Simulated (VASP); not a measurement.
# Si8O in VASP: further runs, part 2 of 2

VASP 6.6.1. Earlier steps stand in the parts before.

## Step 3: Single point, PBE+D3(BJ), collinear spin, ferromagnetic start

The input, INCAR:

```
PREC = Accurate ; ENCUT = 520
EDIFF = 1E-6 ; ISMEAR = 0
SIGMA = 0.05 ; LREAL = F
LASPH = T ; NELM = 150
ALGO = Normal ; ISIF = 2
LWAVE = F ; LCHARG = F
ISPIN = 2 ; MAGMOM = 0 0 0 0 0 0 0 0 2
LORBIT = 11 ; LDIPOL = T
IDIPOL = 3 ; DIPOL = 0.5 0.5 0.313
GGA = PE ; IVDW = 12
NBANDS = 33
```

The input, KPOINTS:

```
Automatic mesh
0
Gamma
  7 4 1
```

The input, POSCAR:

```
Si8O
1.0
    3.8155170162      0.0000000000      0.0000000000
    0.0000000000      6.3129357571      0.0000000000
    0.0000000000      0.0000000000     21.2318711493
Si O
8 1
Direct
    0.0000000000      0.9369021391      0.1883960190
    0.0000000000      0.5630978609      0.1883960190
    0.5000000000      0.4369021391      0.2402729770
    0.5000000000      0.0630978609      0.2402729770
    0.5000000000      0.9332664458      0.3446595289
    0.5000000000      0.5667335542      0.3446595289
    0.0000000000      0.4266292824      0.3877129383
    0.0000000000      0.0733707176      0.3877129383
    0.3333333333      0.5932959490      0.4913307488
```

Potentials or basis: VASP PAW PBE potentials, release 64 (Si, O).

Launch:

```console
cat potpaw_PBE.64/Si/POTCAR potpaw_PBE.64/O/POTCAR > POTCAR
mpirun -np 1 vasp_std > vasp.out
```

OUTCAR:

```text
PREC = Accurate
   ENCUT = 520
   EDIFF = 1E-6
   ISMEAR = 0
   LREAL = F
   LASPH = T
   NELM = 150
   ISIF = 2
   ISPIN = 2
   LORBIT = 11
   GGA = PE
   IVDW = 12
 IVDW          = 12

 ion  position               nearest neighbor table
   1  0.000  0.937  0.188-   4 2.34   4 2.34   2 2.36
   2  0.000  0.563  0.188-   3 2.34   3 2.34   1 2.36
   3  0.500  0.437  0.240-   2 2.34   2 2.34   4 2.36   6 2.36
   4  0.500  0.063  0.240-   1 2.34   1 2.34   3 2.36   5 2.36
   5  0.500  0.933  0.345-   8 2.29   8 2.29   6 2.31   4 2.36
   6  0.500  0.567  0.345-   7 2.29   7 2.29   5 2.31   3 2.36
   7  0.000  0.427  0.388-   8 2.23   6 2.29   6 2.29
   8  0.000  0.073  0.388-   7 2.23   5 2.29   5 2.29
   9  0.333  0.593  0.491-

  LATTYP: Found a simple orthorhombic cell.
 ALAT       =     3.8155170162
 B/A-ratio  =     1.6545426820
 C/A-ratio  =     5.5646118361

  Lattice vectors:

 A1 = (   3.8155170162,   0.0000000000,   0.0000000000)
[... 1249 lines left out ...]
 -----------------------------------------------------------------------------
  energy-cutoff  :      520.00
  volume of cell :      511.41
      direct lattice vectors                 reciprocal lattice vectors
     3.815517016  0.000000000  0.000000000     0.262087679  0.000000000  0.000000000
     0.000000000  6.312935757  0.000000000     0.000000000  0.158404907  0.000000000
     0.000000000  0.000000000 21.231871149     0.000000000  0.000000000  0.047099005

 POSITION                                       TOTAL-FORCE (eV/Angst)
 -----------------------------------------------------------------------------------
      0.00000      5.91460      4.00000         0.005455     -0.682761      0.535065
      0.00000      3.55480      4.00000         0.015153      0.682413      0.621821
      1.90776      2.75814      5.10144         0.048692      0.001431     -0.630282
      1.90776      0.39833      5.10144        -0.015245      0.054836     -0.682785
      1.90776      5.89165      7.31777         0.007497     -0.007344      0.139425
      1.90776      3.57775      7.31777        -0.065733      0.033781      0.071061
      0.00000      2.69328      8.23187         0.560775      0.937088      1.259318
      0.00000      0.46318      8.23187         0.016647     -0.486036      0.124794
      1.27184      3.74544     10.43187        -0.573242     -0.533407     -1.438417
 -----------------------------------------------------------------------------------
    total drift:                                0.000416     -0.000060      0.000458

  FREE ENERGIE OF THE ION-ELECTRON SYSTEM (eV)
  ---------------------------------------------------
  free  energy   TOTEN  =       -44.5115041959 eV

  energy  without entropy=      -44.5078092844  energy(sigma->0) =      -44.50965674

 vacuum level on the upper side and lower side of the slab         4.978         2.816

 total charge

# of ion       s       p       d       tot
------------------------------------------
    1        0.791   0.850   0.000   1.641
    2        0.792   0.851   0.000   1.642
    3        0.760   0.913   0.000   1.674
    4        0.764   0.904   0.000   1.668
    5        0.759   0.943   0.000   1.701
    6        0.760   0.940   0.000   1.700
    7        0.780   0.868   0.000   1.648
    8        0.790   0.900   0.000   1.689
    9        1.612   3.015   0.000   4.627
--------------------------------------------------
tot          7.808  10.182   0.000  17.990

 magnetization (x)

# of ion       s       p       d       tot
------------------------------------------
    1       -0.010  -0.040   0.000  -0.050
    2        0.001   0.026   0.000   0.028
    3       -0.003  -0.004   0.000  -0.007
    4        0.004   0.006   0.000   0.009
    5       -0.002  -0.005   0.000  -0.007
    6        0.001   0.009   0.000   0.010
    7       -0.003  -0.030   0.000  -0.034
    8        0.009   0.074   0.000   0.083
    9        0.012   1.107   0.000   1.119
--------------------------------------------------
tot          0.009   1.142   0.000   1.151
```

stdout:

```text
POSCAR found type information on POSCAR SiO
 POSCAR found :  2 types and       9 ions
 scaLAPACK will be used
 LDA part: xc-table for (Slater+PW92), standard interpolation
 POSCAR, INCAR and KPOINTS ok, starting setup
 FFT: planning ... GRIDC
 FFT: planning ... GRID_SOFT
 FFT: planning ... GRID
 WAVECAR not read
 entering main loop
```

Wall time 36 min (1 thread of Intel Xeon Platinum 8488C (Sapphire Rapids), shared host); peak memory 0.88 GiB.

Results:

```
Free energy                                           : -44.5115 eV
Largest force                                         : 1.667 eV/Å
Net moment                                            : 1.53 μB per cell
Site moments                                          : Si -0.05, +0.03, -0.01, +0.01, -0.03, +0.08 (each value once); O +1.12 μB
Valence electrons inside the program's atomic spheres : Si 1.64, 1.67, 1.70, 1.65, 1.69 (each value once); O 4.63
Dispersion energy per atom                            : -0.242 eV
```

Forces on the atoms (eV/Å):
```
Si   0.005 -0.683  0.535
Si   0.015  0.682  0.622
Si   0.049  0.001 -0.630
Si  -0.015  0.055 -0.683
Si   0.007 -0.007  0.139
Si  -0.066  0.034  0.071
Si   0.561  0.937  1.259
Si   0.017 -0.486  0.125
O   -0.573 -0.533 -1.438
```
